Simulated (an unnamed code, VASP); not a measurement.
# One calculation of WS2, two programs

The input INCAR:

```
SYSTEM = WS2
ALGO = Normal
DIPOL = 0.5 0.5 0.500
EDIFF = 1E-7
EDIFFG = -0.02
ENCUT = 520
GGA = PE
IBRION = 2
IDIPOL = 3
ISIF = 2
ISMEAR = 0
LASPH = .TRUE.
LCHARG = .FALSE.
LDIPOL = .TRUE.
LREAL = .FALSE.
LWAVE = .FALSE.
NELM = 60
NSW = 80
PREC = Accurate
SIGMA = 0.05
```

File KPOINTS:

```
k-points
0
G
  9 9 1
  0 0 0
```

File POSCAR:

```
WS2
1.0
    3.1885197258      0.0000000000      0.0000000000
   -1.5942598629      2.7613390830      0.0000000000
    0.0000000000      0.0000000000     35.0925211250
S W
4 2
Direct
    0.6666666667      0.3333333333      0.2137207519
    0.6666666667      0.3333333333      0.3032512860
    0.6666666667      0.3333333333      0.6967487140
    0.6666666667      0.3333333333      0.7862792481
    0.3333333333      0.6666666667      0.2584860189
    0.3333333333      0.6666666667      0.7415139811
```

Input for the unnamed code:

```yaml
crystal:
  lattice:
    - [3.1885197258, 0.0, 0.0]
    - [-1.5942598629, 2.761339083, 0.0]
    - [0.0, 0.0, 35.092521125]
  atoms:
    - { symbol: S, position: [0.6666666667, 0.3333333333, 0.2137207519] }
    - { symbol: W, position: [0.3333333333, 0.6666666667, 0.2584860189] }
    - { symbol: S, position: [0.6666666667, 0.3333333333, 0.303251286] }
    - { symbol: S, position: [0.6666666667, 0.3333333333, 0.696748714] }
    - { symbol: W, position: [0.3333333333, 0.6666666667, 0.7415139811] }
    - { symbol: S, position: [0.6666666667, 0.3333333333, 0.7862792481] }
basis:
  ecutwfc: 420
kpoints:
  mp_grid: { grid: [9, 9, 1] }
hamiltonian:
  xc: pbe
scf:
  occupations: { method: gaussian, width: 0.05 }
output:
  forces: true
  eigenvalues: true
relax:
  adjacent_minimum: "off"
  f_tol: 0.02
  max_steps: 60
efield:
  axis: 3
  dipole_correction: true
  ramp_width: 0.04
```

Alike in both runs: task relaxation of the atoms; functional PBE; k mesh 9 × 9 × 1; occupations gaussian, width 0.05 eV; no spin polarisation.

```csv
,VASP,unnamed code
version,VASP 6.6.1,unnamed code
potentials or method,"VASP PAW PBE potentials, release 64 (S, W_sv), cutoff 520 eV","scalar-relativistic, plane waves, PAW"
valence electrons in the cell,52,52
```

|  | VASP | unnamed code | unnamed code less VASP |
| --- | --- | --- | --- |
| gap on the k mesh at the Fermi level, each at its own relaxed structure (eV) | 1.81 | 1.80 | -0.003 |

Spin-orbit coupling is off throughout. Noted on VASP's run: the relaxation stopped at its first step, so nothing moved.

Time and hardware:

- unnamed code: 39 s of wall time on 1 thread of an Intel Xeon at 2.7 GHz, started by `dft run input.yaml --threads 1 --pin off --max-ram 2560MiB --backend cpu --events-out ev --progress --plain --runs-dir out`.

Each time is that of a single run on a host shared with other jobs, which can slow it. The unnamed code's time covers its whole relaxation, of 2 steps. The unnamed code was a development build. These times show the scale of the cost.
